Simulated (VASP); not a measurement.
Here is a VASP 6.6.1 calculation.

Contents of POSCAR:

```
MnPt
1.0
    2.9352593817      0.0000000000      0.0000000000
    0.0000000000      2.9352593817      0.0000000000
    0.0000000000      0.0000000000      3.4752078297
Mn Pt
1 1
Direct
    0.0000000000      0.0000000000      0.0000000000
    0.5000000000      0.5000000000      0.5000000000
```

The input INCAR.step1:

```
PREC = Accurate
ENCUT = 520
ISMEAR = 0
SIGMA = 0.1
LREAL = F
LASPH = T
NELM = 150
ISPIN = 2
MAGMOM = 4.47 0.43
LMAXMIX = 4
NBANDS = 22
GGA = PE
ALGO = Normal
EDIFF = 1E-4
LWAVE = T
LCHARG = F
```

INCAR.step2

```
PREC = Accurate
ENCUT = 520
EDIFF = 1E-7
ISMEAR = 0
SIGMA = 0.1
LREAL = F
LASPH = T
NELM = 150
ALGO = Normal
ISIF = 2
LWAVE = F
LCHARG = T
ISPIN = 2
MAGMOM = 4.47 0.43
LORBIT = 11
LMAXMIX = 4
METAGGA = R2SCAN
LMIXTAU = T
LELF = T
LVHAR = T
NBANDS = 22
ISTART = 1
```

Contents of KPOINTS:

```
regular mesh
0
Gamma
  14 14 12
```

Potentials or basis: VASP PAW PBE potentials, release 64 (Mn_pv, Pt).

Command:

```console
$ cat potpaw_PBE.64/Mn_pv/POTCAR potpaw_PBE.64/Pt/POTCAR > POTCAR
$ cp INCAR.step1 INCAR
$ mpirun -np 1 vasp_std > vasp.out
$ cp INCAR.step2 INCAR
$ mpirun -np 1 vasp_std > vasp.out
```

Estimate the pressure.

0.4 GPa.

Predict the net moment.

4.49 μB per cell.

Predict the site moments.

Mn +4.07; Pt +0.32 μB.

Caveat: the PAW data sets were made with another functional, which shifts forces and pressure a little.

The r2SCAN single point behind this (2 atoms in its input) took 8.8 min on one MPI rank of AMD EPYC 9R45 (Zen 5). The host was shared, so the time is rough.
